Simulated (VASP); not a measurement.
# Ge2Sb2Te5 (P-1) in VASP: single point with PBE

Aim: the single point of Ge2Sb2Te5 with PBE.

Everything below comes from runs of VASP 6.6.1. Logs are shortened: lines on timing, memory, paths and dates and some standing lists are left out, and cuts for length are marked.

### 1 The cell of the first run

The typed cell holds 9 atoms: a = 4.295 Å, b = 4.369 Å, c = 17.101 Å, α = 90.00°, β = 90.00°, γ = 121.71°.

### 2 Single point, PBE

Contents of INCAR:

```
SYSTEM = Ge2Sb2Te5
PREC = Accurate ; ENCUT = 520
EDIFF = 1E-6 ; ISMEAR = -1
SIGMA = 0.05 ; LREAL = .False.
LASPH = .True. ; NELM = 80
ALGO = Normal ; ISIF = 2
LWAVE = .False. ; LCHARG = .True.
GGA = PE ; LELF = .True.
LVHAR = .True. ; NBANDS = 44
```

Contents of KPOINTS:

```
Automatic mesh
0
Gamma
  5 5 2
  0 0 0
```

Contents of POSCAR:

```
Ge2Sb2Te5
1.0
    4.2940644248     -0.0858812885      0.0000000000
   -2.2214075899      3.7617095216      0.0000000000
    0.0000000000      0.0000000000     17.1013460000
Te Sb Ge
5 2 2
Direct
    0.6666666667      0.3333333333      0.4198920000
    0.3333333333      0.6666666667      0.5801080000
    0.3333333333      0.6666666667      0.2015420000
    0.6666666667      0.3333333333      0.7984580000
    0.0000000000      0.0000000000      0.0000000000
    0.0000000000      0.0000000000      0.3200680000
    0.0000000000      0.0000000000      0.6799320000
    0.6666666667      0.3333333333      0.1028950000
    0.3333333333      0.6666666667      0.8971050000
```

Potentials or basis: VASP PAW PBE potentials, release 64 (Te, Sb, Ge_d).

Command:

```console
> cat potpaw_PBE.64/Te/POTCAR potpaw_PBE.64/Sb/POTCAR potpaw_PBE.64/Ge_d/POTCAR > POTCAR
> mpirun -np 1 vasp_std > vasp.out
```

OUTCAR:

```text
SYSTEM = Ge2Sb2Te5
   PREC = Accurate
   ENCUT = 520
   EDIFF = 1E-6
   ISMEAR = -1
   LREAL = .False.
   LASPH = .True.
   NELM = 80
   ISIF = 2
   GGA = PE

 ion  position               nearest neighbor table
   1  0.667  0.333  0.420-   6 2.97   6 3.01   6 3.05   2 3.67
   2  0.333  0.667  0.580-   7 2.97   7 3.01   7 3.05   1 3.67
   3  0.333  0.667  0.202-   8 2.96   8 3.00   8 3.03   6 3.17   6 3.20   6 3.24
   4  0.667  0.333  0.798-   9 2.96   9 3.00   9 3.03   7 3.17   7 3.20   7 3.24
   5  0.000  0.000  0.000-   8 3.01   9 3.01   8 3.04   9 3.04   8 3.08   9 3.08
   6  0.000  0.000  0.320-   1 2.97   1 3.01   1 3.05   3 3.17   3 3.20   3 3.24
   7  0.000  0.000  0.680-   2 2.97   2 3.01   2 3.05   4 3.17   4 3.20   4 3.24
   8  0.667  0.333  0.103-   3 2.96   3 3.00   5 3.01   3 3.03   5 3.04   5 3.08
   9  0.333  0.667  0.897-   4 2.96   4 3.00   5 3.01   4 3.03   5 3.04   5 3.08

  LATTYP: Found a simple monoclinic cell.
 ALAT       =     4.2199075291
 B/A-ratio  =     4.0525404602
 C/A-ratio  =     1.0177766034
 COS(beta)  =    -0.4736455831

  Lattice vectors:

 A1 = (   2.0726568349,   3.6758282331,   0.0000000000)
 A2 = (   0.0000000000,   0.0000000000, -17.1013460000)
 A3 = (  -4.2940644248,   0.0858812885,   0.0000000000)

Analysis of symmetry for initial positions (statically):
=====================================================================
 Subroutine PRICEL returns:
 Original cell was already a primitive cell.

 Routine SETGRP: Setting up the symmetry group for a
 simple monoclinic supercell.

 Subroutine GETGRP returns: Found  2 space group operations
 (whereof  2 operations were pure point group operations)
 out of a pool of  4 trial point group operations.

The static configuration has the point symmetry S_2 .

Analysis of symmetry for dynamics (positions and initial velocities):
=====================================================================
 Subroutine PRICEL returns:
 Original cell was already a primitive cell.

 Routine SETGRP: Setting up the symmetry group for a
 simple monoclinic supercell.

 Subroutine GETGRP returns: Found  2 space group operations
 (whereof  2 operations were pure point group operations)
 out of a pool of  4 trial point group operations.

The dynamic configuration has the point symmetry S_2 .

 Subroutine INISYM returns: Found  2 space group operations
 (whereof  2 operations are pure point group operations),
 and found     1 'primitive' translations

----------------------------------------------------------------------------------------

                                     Primitive cell

  volume of cell :     272.9759

  direct lattice vectors                    reciprocal lattice vectors
     4.294064425 -0.085881288  0.000000000     0.235662926  0.139166358  0.000000000
    -2.221407590  3.761709522  0.000000000     0.005380276  0.269013804  0.000000000
     0.000000000  0.000000000 17.101346000     0.000000000  0.000000000  0.058474929

  length of vectors
     4.294923152  4.368650845 17.101346000     0.273686481  0.269067601  0.058474929

  position of ions in fractional coordinates (direct lattice)
     0.666666667  0.333333333  0.419892000
     0.333333333  0.666666667  0.580108000
     0.333333333  0.666666667  0.201542000
     0.666666667  0.333333333  0.798458000
     0.000000000  0.000000000  0.000000000
     0.000000000  0.000000000  0.320068000
     0.000000000  0.000000000  0.679932000
     0.666666667  0.333333333  0.102895000
     0.333333333  0.666666667  0.897105000

  ion indices of the primitive-cell ions
   primitive index   ion index
                 1           1
                 2           2
                 3           3
                 4           4
                 5           5
                 6           6
                 7           7
                 8           8
                 9           9

----------------------------------------------------------------------------------------

 KPOINTS: Automatic mesh

Automatic generation of k-mesh.
 Grid dimensions read from file:
 generate k-points for:    5    5    2

 Generating k-lattice:

  Cartesian coordinates                     Fractional coordinates (reciprocal lattice)
     0.047132585  0.027833272  0.000000000     0.200000000  0.000000000  0.000000000
     0.001076055  0.053802761  0.000000000     0.000000000  0.200000000  0.000000000
     0.000000000  0.000000000  0.029237465     0.000000000  0.000000000  0.500000000

  Length of vectors
     0.054737296  0.053813520  0.029237465

  Shift w.r.t. Gamma in fractional coordinates (k-lattice)
     0.000000000  0.000000000  0.000000000

 Subroutine IBZKPT returns following result:
 ===========================================

 Found     26 irreducible k-points:

 Following reciprocal coordinates:
            Coordinates               Weight
  0.000000  0.000000  0.000000      1.000000
  0.200000  0.000000  0.000000      2.000000
  0.400000  0.000000  0.000000      2.000000
 -0.000000  0.200000  0.000000      2.000000
  0.200000  0.200000  0.000000      2.000000
  0.400000  0.200000  0.000000      2.000000
[... 16 lines left out ...]
  0.200000  0.400000  0.500000      2.000000
  0.400000  0.400000  0.500000      2.000000
 [... further k-points ...]
   k-points           NKPTS =     26   k-points in BZ     NKDIM =     26   number of bands    NBANDS=     44
   number of dos      NEDOS =    301   number of ions     NIONS =      9
   total plane-waves  NPLWV = 131072
   dimension x,y,z NGX =    32 NGY =   32 NGZ =  128
   dimension x,y,z NGXF=    64 NGYF=   64 NGZF=  256
   ions per type =               5   2   2
   NGX,Y,Z   is equivalent  to a cutoff of  12.39, 12.18, 12.44 a.u.
   NGXF,Y,Z  is equivalent  to a cutoff of  24.77, 24.35, 24.89 a.u.
 SYSTEM =  Ge2Sb2Te5
   PREC   = accura    normal or accurate (medium, high low for compatibility)
   ISTART =      0    job   : 0-new  1-cont  2-samecut
   ICHARG =      2    charge: 1-file 2-atom 10-const
   ISPIN  =      1    spin polarized calculation?
   LNONCOLLINEAR =      F non collinear calculations
   LSORBIT =      F    spin-orbit coupling
   LASPH  =      T    aspherical Exc in radial PAW
   ENCUT  =  520.0 eV  38.22 Ry    6.18 a.u.   7.99  8.12 31.80*2*pi/ulx,y,z
   NELM   =     80;   NELMIN=  2; NELMDL= -5     # of ELM steps
   EDIFF  = 0.1E-05   stopping-criterion for ELM
   LREAL  =      F    real-space projection
   EDIFFG = 0.1E-04   stopping-criterion for IOM
   NSW    =      0    number of steps for IOM
   IBRION =     -1    ionic relax: 0-MD 1-quasi-New 2-CG
   NFREE  =      0    steps in history (QN), initial steepest desc. (CG)
   ISIF   =      2    stress and relaxation
   ISYM   =      2    0-nonsym 1-usesym 2-fastsym
   POTIM  = 0.5000    time-step for ionic-motion
   TEBEG  =    0.0;   TEEND  =   0.0 temperature during run
   PSTRESS=    0.0 pullay stress
   NELECT =      68.0000    total number of electrons
   NUPDOWN=      -1.0000    fix difference up-down
   EMIN   =  10.00;   EMAX   =-10.00  energy-range for DOS
   EFERMI =   0.00;   METHOD = LEGACY
   ISMEAR =    -1;   SIGMA  =   0.05  broadening in eV -4-tet -1-fermi 0-gaus
   EFERMI_NEDOS =   21; number of points for ismear=-14 and -15
   IALGO  =     38    algorithm
   IMIX   =      4    mixing-type and parameters
     AMIX     =   0.40;   BMIX     =  1.00
     AMIX_MAG =   1.60;   BMIX_MAG =  1.00
  volume/ion in A,a.u.               =      30.33       204.68
  Fermi-wavevector in a.u.,A,eV,Ry     =   1.030077  1.946563 14.436580  1.061059
  Thomas-Fermi vector in A             =   2.164157
   LORBIT       =      0    0 simple, 1 ext, 2 COOP (PROOUT), +10 PAW based schemes
   GGA     = PE    functional components
[... 5 lines left out ...]
 non-spin polarized calculation
  energy-cutoff  :      520.00
  volume of cell :      272.98
 maximum number of plane-waves:      7378
   NGX = 15   NGY = 17   NGZ = 63

 number of electron      68.0000008 magnetization

 Free energy of the ion-electron system (eV)
  ---------------------------------------------------
  ext. energy  EPLUGINS =         0.00000000
  ---------------------------------------------------
  free energy    TOTEN  =       -33.94045579 eV

  energy without entropy =      -33.93639206  energy(sigma->0) =      -33.93842392

 E-fermi :   6.2793     XC(G=0):  -9.4283

 val. band max:        6.2531461204   @ k =   0.0000   0.0000   0.0000
 cond. band min:       6.3099059668   @ k =   0.0000   0.0000   0.0000
 fundamental gap:      0.0567598464
 Fermi energy:         6.2793065353

 k-point     1 :       0.0000    0.0000    0.0000
  band No.  band energies     occupation
      1     -18.7410      2.00000
      2     -18.7405      2.00000
      3     -18.7360      2.00000
      4     -18.7358      2.00000
      5     -18.7333      2.00000
      6     -18.7330      2.00000
[... 36 lines left out ...]
     43       8.0924      0.00000
     44       8.6745      0.00000

 k-point     2 :       0.2000    0.0000    0.0000
  band No.  band energies     occupation
      1     -18.7408      2.00000
      2     -18.7401      2.00000
      3     -18.7363      2.00000
      4     -18.7359      2.00000
      5     -18.7341      2.00000
      6     -18.7332      2.00000
[... 36 lines left out ...]
     43       9.1421      0.00000
     44       9.4115      0.00000

 k-point     3 :       0.4000    0.0000    0.0000
  band No.  band energies     occupation
      1     -18.7405      2.00000
      2     -18.7397      2.00000
      3     -18.7369      2.00000
      4     -18.7363      2.00000
      5     -18.7354      2.00000
      6     -18.7339      2.00000
[... 36 lines left out ...]
     43       9.3539      0.00000
     44       9.6398      0.00000

 k-point     4 :      -0.0000    0.2000    0.0000
  band No.  band energies     occupation
      1     -18.7411      2.00000
      2     -18.7406      2.00000
      3     -18.7356      2.00000
      4     -18.7353      2.00000
      5     -18.7336      2.00000
      6     -18.7333      2.00000
[... 882 lines left out ...]
     43       9.3488      0.00000
     44       9.4690      0.00000

 k-point    23 :       0.2000    0.4000    0.5000
  band No.  band energies     occupation
      1     -18.7416      2.00000
      2     -18.7409      2.00000
      3     -18.7352      2.00000
      4     -18.7346      2.00000
      5     -18.7344      2.00000
      6     -18.7337      2.00000
[... 36 lines left out ...]
     43      10.1400      0.00000
     44      10.1732      0.00000

 k-point    24 :       0.4000    0.4000    0.5000
  band No.  band energies     occupation
      1     -18.7424      2.00000
      2     -18.7413      2.00000
      3     -18.7352      2.00000
      4     -18.7343      2.00000
      5     -18.7340      2.00000
      6     -18.7330      2.00000
[... 36 lines left out ...]
     43      10.2827      0.00000
     44      10.2970      0.00000

 [... further k-points ...]

------------------------ aborting loop because EDIFF is reached ----------------------------------------

  FORCE on cell =-STRESS in cart. coord.  units (eV):
  Direction    XX          YY          ZZ          XY          YZ          ZX
  --------------------------------------------------------------------------------------
  -------------------------------------------------------------------------------------
  Total        0.3165716      0.2119260      0.4438224      2.4123808      0.1141974      1.5745543
  in kB        1.8580535      1.2438573      2.6049267     14.1589861      0.6702587      9.2415313
  external PRESSURE =       1.9022792 kB  Pullay stress =       0.0000000 kB

 VOLUME and BASIS-vectors are now :
 -----------------------------------------------------------------------------
  energy-cutoff  :      520.00
  volume of cell :      272.98
      direct lattice vectors                 reciprocal lattice vectors
     4.294064425 -0.085881288  0.000000000     0.235662926  0.139166358  0.000000000
    -2.221407590  3.761709522  0.000000000     0.005380276  0.269013804  0.000000000
     0.000000000  0.000000000 17.101346000     0.000000000  0.000000000  0.058474929

 POSITION                                       TOTAL-FORCE (eV/Angst)
 -----------------------------------------------------------------------------------
      2.12224      1.19665      7.18072         0.107340      0.011056     -0.090778
     -0.04958      2.47918      9.92063        -0.107340     -0.011056      0.090778
     -0.04958      2.47918      3.44664        -0.021864      0.000147     -0.080417
      2.12224      1.19665     13.65471         0.021864     -0.000147      0.080417
      0.00000      0.00000      0.00000        -0.000000      0.000000      0.000000
      0.00000      0.00000      5.47359        -0.027175     -0.007105     -0.042527
      0.00000      0.00000     11.62775         0.027175      0.007105      0.042527
      2.12224      1.19665      1.75964        -0.004994     -0.000049     -0.044339
     -0.04958      2.47918     15.34170         0.004994      0.000049      0.044339
 -----------------------------------------------------------------------------------
    total drift:                               -0.000000      0.000000     -0.000000

  FREE ENERGIE OF THE ION-ELECTRON SYSTEM (eV)
  ---------------------------------------------------
  free  energy   TOTEN  =       -33.9404557911 eV

  energy  without entropy=      -33.9363920568  energy(sigma->0) =      -33.93842392
```

Wall time 11 min (1 thread of Intel Xeon Platinum 8259CL at 2.50GHz (Skylake/Cascade Lake), shared host); peak memory 0.52 GiB.

What came out:

```yaml
Free_energy: -33.9405 eV
Pressure: 0.2 GPa
Largest_force: 0.141 eV/Å
Band_gap_on_the_k_mesh: 0.06 eV
```

Forces on the atoms (eV/Å):
```
Te   0.107  0.011 -0.091
Te  -0.107 -0.011  0.091
Te  -0.022  0.000 -0.080
Te   0.022  0.000  0.080
Te   0.000  0.000  0.000
Sb  -0.027 -0.007 -0.043
Sb   0.027  0.007  0.043
Ge  -0.005  0.000 -0.044
Ge   0.005  0.000  0.044
```

Levels at points of the mesh, in eV from the valence-band top:
```
           k point  band 31  band 32  band 33  band 34  band 35  band 36  band 37  band 38
(0.00, 0.00, 0.00)    -1.21    -1.17    -0.84     0.00     0.06     0.27     0.50     0.65
(0.00, 0.00, 0.50)    -1.39    -1.28    -0.69    -0.15     0.26     0.36     0.49     0.59
```

Caveat: spin-orbit coupling is left out, which moves the levels of the heavy elements.
